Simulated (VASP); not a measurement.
Set up this calculation in VASP 6.6.1, as the native input.

| Property | Result |
| --- | --- |
| Task | single point |
| Functional | PBE |
| Potentials or basis | VASP PAW PBE potentials, release 64 (In_d) |
| Cutoff | 520 eV |
| k mesh | 12 × 12 × 12 |
| Occupations | fermi-dirac, width 0.03 eV |
| Spin | no spin polarisation |
| Dipole correction | no |
| Further INCAR settings | ALGO = Normal; EDIFF = 1e-06; NBANDS = 12 |

The structure of In lies in POSCAR:

```
In
1.0
    3.1473843617      0.0000000000      0.0000000000
    0.0000000000      3.1473843617      0.0000000000
    0.0000000000      0.0000000000      3.1473843617
In
1
Direct
    0.0000000000      0.0000000000      0.0000000000
```

This cell differs from its parent crystal: volume scaled by 1.06.

These files were run (other wordings do the same):

INCAR

```
PREC = Accurate ; ENCUT = 520
EDIFF = 1E-6 ; ISMEAR = -1
SIGMA = 0.03 ; LREAL = F
LASPH = T ; NELM = 60
ALGO = Normal ; ISIF = 2
LWAVE = F ; LCHARG = T
GGA = PE ; LELF = T
LVHAR = T ; NBANDS = 12
```

KPOINTS

```
regular mesh
0
Gamma
  12 12 12
```

Potentials or basis: VASP PAW PBE potentials, release 64 (In_d).

The run is started by

```console
$ cat potpaw_PBE.64/In_d/POTCAR > POTCAR
$ mpirun -np 1 vasp_std > vasp.out
```

It gave:

* Pressure: -1.5 GPa

Run time: 7.2 s on 1 thread of Intel(R) Xeon(R) 6975P-C (Granite Rapids) (shared host), peak memory 0.15 GiB.
